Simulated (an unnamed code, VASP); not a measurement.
MoOs: VASP beside the unnamed code

```xyz
2
Lattice="2.7818 0.0000 0.0000 -1.3909 2.4091 0.0000 0.0000 0.0000 4.5071" Properties=species:S:1:pos:R:3 pbc="T T T"
Mo    1.5240    0.8746    2.0990
Os   -0.0008    1.6682   -0.0720
```

Alike in both runs: task single point; functional LDA; k mesh 9 × 9 × 5; no spin polarisation.

|  | VASP | unnamed code |
| --- | --- | --- |
| version | VASP 6.6.1 | unnamed code |
| potentials or method | VASP PAW LDA potentials, release 64 (Mo_sv, Os), cutoff 520 eV | plane waves, PAW |
| occupations | methfessel-paxton of order 1, width 0.05 eV | cold, width 0.05 eV |
| valence electrons in the cell | 22 | 30 |

```tsv
	VASP	unnamed code	unnamed code less VASP
rms of the force components (eV/Å)	0.377	0.377	-0.0006
```

LDA's correlation is that of Perdew and Zunger in VASP and of Perdew and Wang (1992) in the unnamed code. Atom by atom the forces differ by 0.004 eV/Å (rms over components). VASP's potentials hold 22 valence electrons a cell and the unnamed code's 30, so a difference there can come from the potentials and not from the codes. The unnamed code's warnings: force scf threshold loose.

Neither program's run includes spin-orbit coupling.
